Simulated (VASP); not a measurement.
WS2, 3 atoms in the cell. The cell holds a sheet with vacuum, 3 atoms: a = 3.146 Å, b = 3.146 Å, c = 30.080 Å, α = 90.00°, β = 90.00°, γ = 120.00°. 

| Quantity | Value |
| --- | --- |
| Program | VASP 6.6.1 |
| Task | single point |
| Functional | PBEsol |
| Potentials or basis | VASP PAW PBE potentials, release 64 (S, W_sv) |
| Cutoff | 400 eV |
| k mesh | 12 × 12 × 1 |
| Occupations | gaussian, width 0.03 eV |
| Spin | no spin polarisation |
| Dipole correction | yes |
| Further INCAR settings | ALGO = Normal; EDIFF = 1e-06; NBANDS = 20; NELMDL = -8 |

Potentials or basis: VASP PAW PBE potentials, release 64 (S, W_sv).

The run is started by

```sh
$ cat potpaw_PBE.64/S/POTCAR potpaw_PBE.64/W_sv/POTCAR > POTCAR
$ mpirun -np 1 vasp_std > vasp.out
```

Hardware: 1 thread of Intel Xeon 8481C, on a shared host.

How long does it take, and how much memory?

Wall time 100 s on 1 thread of Intel Xeon 8481C (shared host), peak memory 0.34 GiB. Counts: scf iterations 27, k points 19.
